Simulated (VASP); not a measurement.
# GaP: single point with PBE

System: GaP, a slab with vacuum.

```xyz
2
Lattice="3.9530 0.0000 0.0000 -1.9765 3.4234 0.0000 0.0000 0.0000 28.0000" Properties=species:S:1:pos:R:3 pbc="T T T"
Ga    0.0000    2.2823   14.1430
P     1.9765    1.1411   13.8570
```

```yaml
Program: VASP 6.6.1
Task: single point
Functional: PBE
Potentials_or_basis: VASP PAW PBE potentials, release 64 (Ga_d, P)
Cutoff: 400 eV
k_mesh: 9 × 9 × 1
Occupations: gaussian, width 0.02 eV
Spin: no spin polarisation
```

| Item | Value |
| --- | --- |
| Largest force | 0.046 eV/Å |
| Band gap on the k mesh | 1.17 eV (least direct gap 1.83 eV) |

Forces in eV/Å, atoms in the order of the input:
```
Ga   0.000  0.000  0.046
P    0.000  0.000 -0.046
```

Levels at points of the mesh, in eV from the valence-band top:
| k point | band 7 | band 8 | band 9 | band 10 | band 11 | band 12 |
| --- | --- | --- | --- | --- | --- | --- |
| (0.00, 0.00, 0.00) | -2.14 | -0.67 | -0.67 | 1.17 | 3.98 | 4.64 |

It took 96 s on 1 thread of Intel Xeon 8481C, with other jobs on the host, peak memory 0.39 GiB.
